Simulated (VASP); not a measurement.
A run of VASP 6.6.1:

The input INCAR:

```
  ALGO = Normal
  DIPOL = 0.5 0.5 0.500
  EDIFF = 1E-6
  ENCUT = 520
  GGA = PE
  GGA_COMPAT = False
  IDIPOL = 3
  ISIF = 2
  ISMEAR = 0
  IVDW = 12
  LASPH = True
  LCHARG = True
  LDIPOL = True
  LELF = True
  LREAL = False
  LVACPOTAV = True
  LVHAR = True
  LWAVE = False
  NBANDS = 33
  NELM = 120
  NELMDL = -8
  PREC = Accurate
  SIGMA = 0.05
```

KPOINTS

```
k-points
0
Gamma
  19 19 1
```

Contents of POSCAR:

```
YBrO
1.0
    3.8213833259      0.0000000000      0.0000000000
    0.0000000000      3.8213833259      0.0000000000
    0.0000000000      0.0000000000     25.6202681985
Br Y O
2 2 2
Direct
    0.0000000000      0.5000000000      0.3903159765
    0.5000000000      0.0000000000      0.6096840235
    0.5000000000      0.0000000000      0.4556611759
    0.0000000000      0.5000000000      0.5443388463
    0.0000000000      0.0000000000      0.5000000029
    0.5000000000      0.5000000000      0.5000000029
```

Potentials or basis: VASP PAW PBE potentials, release 64 (Br, Y_sv, O).

Run with:

```bash
$ cat potpaw_PBE.64/Br/POTCAR potpaw_PBE.64/Y_sv/POTCAR potpaw_PBE.64/O/POTCAR > POTCAR
$ mpirun -np 1 vasp_std > vasp.out
```

Hardware: 1 thread of Intel(R) Xeon(R) Platinum 8481C CPU @ 2.70GHz (Sapphire Rapids), on a shared host.

Q: How long does it take, and how much memory?

A: It took 9.6 min on 1 thread of Intel(R) Xeon(R) Platinum 8481C CPU @ 2.70GHz (Sapphire Rapids), on a shared host, peak memory 0.87 GiB. Counts: scf iterations 27, k points 55.
